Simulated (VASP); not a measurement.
Set up this calculation in VASP 6.6.1, as the native input.

| Item | Value |
| --- | --- |
| Task | single point |
| Functional | PBE |
| Potentials or basis | VASP PAW PBE potentials, release 64 (O, Na_pv, K_sv, B) |
| Cutoff | 520 eV |
| k mesh | 3 × 3 × 1, shifted |
| Occupations | fermi-dirac, width 0.1 eV |
| Spin | no spin polarisation |
| Dipole correction | no |
| Further INCAR settings | ALGO = Normal; EDIFF = 1e-06; NBANDS = 57; NELMDL = -8 |

The structure of KNa2BO3 lies in POSCAR:

```
KNa2BO3
1.0
    5.5848980000      0.0000000000      0.0000000000
   -0.0038580000      5.6102640000      0.0000000000
    0.0000000000      0.0000000000     13.2735540000
O Na K B
6 4 2 2
Direct
    0.9410180000      0.7612010000      0.4101780000
    0.0429090000      0.2539280000      0.1779590000
    0.3235730000      0.9594890000      0.4091380000
    0.3159260000      0.5463490000      0.4020680000
    0.6259350000      0.0522290000      0.1703030000
    0.6184710000      0.4883350000      0.1780300000
    0.6197800000      0.7384720000      0.0563000000
    0.6095710000      0.7641220000      0.3042080000
    0.3355660000      0.2653200000      0.2853020000
    0.3658990000      0.2477190000      0.0705710000
    0.0693330000      0.7663250000      0.1796600000
    0.8919370000      0.2974760000      0.4080330000
    0.1669250000      0.7830340000      0.4090710000
    0.7908600000      0.2570870000      0.1764210000
```

One way to write it, as run:

INCAR

```
ALGO     = Normal         # electronic algorithm
EDIFF    = 1E-6           # SCF threshold, eV
ENCUT    = 520            # plane-wave cutoff, eV
GGA      = PE             # functional
GGA_COMPAT= False        
ISIF     = 2              # what is computed and relaxed
ISMEAR   = -1             # smearing method
LASPH    = True           # aspherical terms in the spheres
LCHARG   = False          # write CHGCAR
LREAL    = False          # projectors in reciprocal space
LWAVE    = False          # write WAVECAR
NBANDS   = 57             # bands
NELM     = 120            # most SCF steps
NELMDL   = -8           
PREC     = Accurate       # precision mode
SIGMA    = 0.1            # smearing width, eV
```

KPOINTS

```
Automatic mesh
0
Gamma
  3 3 1
  0.5 0.5 0
```

Potentials or basis: VASP PAW PBE potentials, release 64 (O, Na_pv, K_sv, B).

Command:

```console
$ cat potpaw_PBE.64/O/POTCAR potpaw_PBE.64/Na_pv/POTCAR potpaw_PBE.64/K_sv/POTCAR potpaw_PBE.64/B/POTCAR > POTCAR
$ mpirun -np 1 vasp_std > vasp.out
```

Results of the run:

```yaml
Largest_force: 5.706 eV/Å
Band_gap_on_the_k_mesh: zero (bands 44 and 45 overlap by 0.06 eV)
```

Caveat: the k points lie up to 0.38 Å⁻¹ apart; there is no dipole correction, which matters where the two faces differ.

It took 4 min on 1 thread of Intel Xeon 8481C, with other jobs on the host, peak memory 0.46 GiB.
